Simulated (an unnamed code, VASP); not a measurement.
**C: VASP beside the unnamed code**

The input POSCAR:

```
C
1.0
    2.4613721845      0.0000000000      0.0000000000
   -1.2306860922      2.1316108399      0.0000000000
    0.0000000000      0.0000000000      4.1628418349
C
4
Direct
    0.3333333333      0.6666666667      0.0000602341
    0.6666666667      0.3333333333      0.5000602341
    0.3333333333      0.6666666667      0.3739397659
    0.6666666667      0.3333333333      0.8739397659
```

File INCAR.step1:

```
SYSTEM = C
PREC     = Accurate       ! precision mode
ENCUT    = 520            ! plane-wave cutoff, eV
EDIFF    = 1E-5           ! SCF threshold, eV
ISMEAR   = 0              ! smearing method
SIGMA    = 0.01           ! smearing width, eV
LREAL    = .False.        ! projectors in reciprocal space
LASPH    = .True.         ! aspherical terms in the spheres
NELM     = 120            ! most SCF steps
ALGO     = Normal         ! electronic algorithm
ISIF     = 2              ! what is computed and relaxed
LWAVE    = .True.         ! write WAVECAR
LCHARG   = .False.        ! write CHGCAR
NBANDS   = 16             ! bands
GGA      = PE             ! functional
GGA_COMPAT= .False.
```

The input INCAR.step2:

```
SYSTEM = C
PREC     = Accurate       ! precision mode
ENCUT    = 520            ! plane-wave cutoff, eV
EDIFF    = 1E-6           ! SCF threshold, eV
ISMEAR   = 0              ! smearing method
SIGMA    = 0.01           ! smearing width, eV
LREAL    = .False.        ! projectors in reciprocal space
LASPH    = .True.         ! aspherical terms in the spheres
NELM     = 120            ! most SCF steps
ALGO     = Normal         ! electronic algorithm
ISIF     = 2              ! what is computed and relaxed
LWAVE    = .False.        ! write WAVECAR
LCHARG   = .False.        ! write CHGCAR
GGA      = PE             ! functional
LHFCALC  = .True.         ! exact exchange
HFSCREEN = 0.2079         ! screening, 1/A
PRECFOCK = Normal       
NBANDS   = 16             ! bands
ISTART   = 1            
GGA_COMPAT= .False.
```

KPOINTS

```
Automatic mesh
0
Gamma
  9 9 4
  0 0 0
```

Input for the unnamed code:

```yaml
crystal:
  lattice:
    - [2.4613721845, 0.0, 0.0]
    - [-1.2306860922, 2.1316108399, 0.0]
    - [0.0, 0.0, 4.1628418349]
  atoms:
    - { symbol: C, position: [0.3333333333, 0.6666666667, 6.02341e-05] }
    - { symbol: C, position: [0.6666666667, 0.3333333333, 0.5000602341] }
    - { symbol: C, position: [0.3333333333, 0.6666666667, 0.3739397659] }
    - { symbol: C, position: [0.6666666667, 0.3333333333, 0.8739397659] }
basis:
  ecutwfc: 420
kpoints:
  mp_grid: { grid: [9, 9, 4] }
  band_path:
    path:
      - [0.0, 0.0, 0.0]
      - [0.0, 0.0, 0.0]
      - [0.5, 0.0, 0.0]
      - [0.5, 0.0, 0.0]
      - [0.3333333333, 0.3333333333, 0.0]
      - [0.0, 0.0, 0.5]
    npoints: 1
hamiltonian:
  xc: hse06
scf:
  occupations: { method: fixed }
  n_extra_bands: 6
output:
  eigenvalues: true
```

Alike in both runs: task single point; functional HSE06; k mesh 9 × 9 × 4; no spin polarisation.

|  | VASP | unnamed code |
| --- | --- | --- |
| version | VASP 6.6.1 | unnamed code |
| potentials or method | VASP PAW PBE potentials, release 64 (C) | scalar-relativistic, plane waves, PAW |
| plane-wave cutoff (eV) | 520 | 420 |
| occupations | gaussian, width 0.01 eV | fixed |
| valence electrons in the cell | 16 | 16 |

The unnamed code gave:

```
gap on the k mesh at the Fermi level (eV) : 4.18
least direct gap on the mesh (eV)         : 6.38
```

Task: Which values does VASP return?

Result: gap on the k mesh at the Fermi level (eV): 4.17; least direct gap on the mesh (eV): 6.37.

How long it took:

- unnamed code: 95 s of wall time on 4 threads of an Intel Xeon at 2.5 GHz (Skylake/Cascade Lake), started by `dft run input.yaml --threads 4 --pin off --max-ram 10240MiB --backend cpu --events-out ev --progress --plain --runs-dir out`.

Each run was timed once on a shared host, so it is rough. A time includes anything else that the run computed. The unnamed code was a development build.
